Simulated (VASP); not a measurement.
Cr2W:

```
Cr W
1.0
     4.39850    0.00000    0.00000
    -2.19925    3.80921    0.00000
     0.00000    0.00000    2.43302
Cr W
2 1
Direct
  0.33333 0.66667 0.50000
  0.66667 0.33333 0.50000
  0.00000 0.00000 0.00000
```

| Item | Value |
| --- | --- |
| Program | VASP 6.6.1 |
| Task | relaxation of cell and atoms |
| Functional | PBE |
| Potentials or basis | VASP PAW PBE potentials, release 64 (Cr_pv, W_sv) |
| Cutoff | 600 eV |
| k mesh | 12 × 12 × 18 |
| Occupations | gaussian, width 0.1 eV |
| Spin | no spin polarisation |

At the start: pressure 0.5 GPa; volume 13.59 Å³/atom.

**Question.** Where does the relaxation end?

**Answer.** Over 5 steps the energy falls by 4.2 meV/atom and the volume is 13.57 Å³/atom (-0.1 %); space group P6/mmm (No. 191, to 0.1 Å) before and after.

The path:
```tsv
step	energy change (eV)	largest force (eV/Å)	pressure (GPa)	volume (Å³)
1	0.0000	0.0000	0.46	40.76
2	-0.0062	0.0000	-1.97	40.98
3	-0.0119	0.0000	-0.97	40.89
4	-0.0111	0.0000	1.64	40.46
5	-0.0125	0.0000	-0.02	40.72
```

Final structure:
```cif
data_structure
_symmetry_space_group_name_H-M 'P 1'
_symmetry_Int_Tables_number 1
_cell_length_a 4.3682
_cell_length_b 4.3682
_cell_length_c 2.4641
_cell_angle_alpha 90.000
_cell_angle_beta 90.000
_cell_angle_gamma 120.000
_cell_volume 40.72
loop_
_atom_site_label
_atom_site_type_symbol
_atom_site_fract_x
_atom_site_fract_y
_atom_site_fract_z
_atom_site_occupancy
Cr1 Cr 0.33333 0.66667 0.50000 1
Cr2 Cr 0.66667 0.33333 0.50000 1
W1 W 0.00000 0.00000 0.00000 1
```

Caveat: the run has no spin polarisation.

The PBE cell relaxation behind this (3 atoms in its input) took 22 min of wall time on one MPI rank of virtual AMD Turin. Launch command: `mpirun -np 1 vasp_std > vasp.out`. The host was shared with other jobs.
